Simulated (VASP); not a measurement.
Wanted: the native input for a VASP 6.6.1 run.

| Item | Value |
| --- | --- |
| Task | relaxation of cell and atoms |
| Functional | PBE |
| Potentials or basis | VASP PAW PBE potentials, release 64 (Yb, Sb) |
| Cutoff | 600 eV |
| k mesh | 10 × 10 × 10 |
| Occupations | gaussian, width 0.1 eV |
| Spin | no spin polarisation |
| Dipole correction | no |
| Further INCAR settings | ALGO = Normal; EDIFF = 1e-07; IBRION = 2; EDIFFG = -0.01; NSW = 100; ISIF = 3 |

The structure of YbSb3 lies in POSCAR:

```
YbSb3
1.0
    0.0000000000      3.8303180986      3.8303180986
    3.8303180986      0.0000000000      3.8303180986
    3.8303180986      3.8303180986      0.0000000000
Yb Sb
1 3
Direct
    0.5000000000      0.5000000000      0.5000000000
    0.2500000000      0.2500000000      0.2500000000
    0.7500000000      0.7500000000      0.7500000000
    0.0000000000      0.0000000000      0.0000000000
```

One way to write it, as run:

INCAR

```
SYSTEM = YbSb3
ALGO = Normal ; EDIFF = 1E-7
EDIFFG = -0.01 ; ENCUT = 600
GGA = PE ; IBRION = 2
ISIF = 3 ; ISMEAR = 0
LASPH = .True. ; LCHARG = .False.
LREAL = .False. ; LWAVE = .False.
NELM = 100 ; NSW = 100
PREC = Accurate ; SIGMA = 0.1
```

KPOINTS

```
k-points
0
Gamma
  10 10 10
  0 0 0
```

Potentials or basis: VASP PAW PBE potentials, release 64 (Yb, Sb).

Run with:

```sh
$ cat potpaw_PBE.64/Yb/POTCAR potpaw_PBE.64/Sb/POTCAR > POTCAR
$ mpirun -np 1 vasp_std > vasp.out
```

It gave:

```yaml
Relaxed_volume: 28.21 Å³/atom
Relaxed_cell: a = 5.424 Å, b = 5.424 Å, c = 5.424 Å, α = 60.00°, β = 60.00°, γ = 60.00°
Space_group_after_relaxing_to_0.05_Å: Fm-3m (No. 225)
Energy_gained_by_relaxing: 0.0 meV/atom
Ionic_steps: 4
Pressure_after_relaxing: -0.1 GPa
```

Caveat: without U or exact exchange the f levels are misplaced, which can close gaps and shift moments and volumes.

Wall time 45 min on 1 thread of Intel(R) Xeon(R) Platinum 8259CL CPU @ 2.50GHz (Skylake/Cascade Lake), on a shared host, peak memory 0.48 GiB.
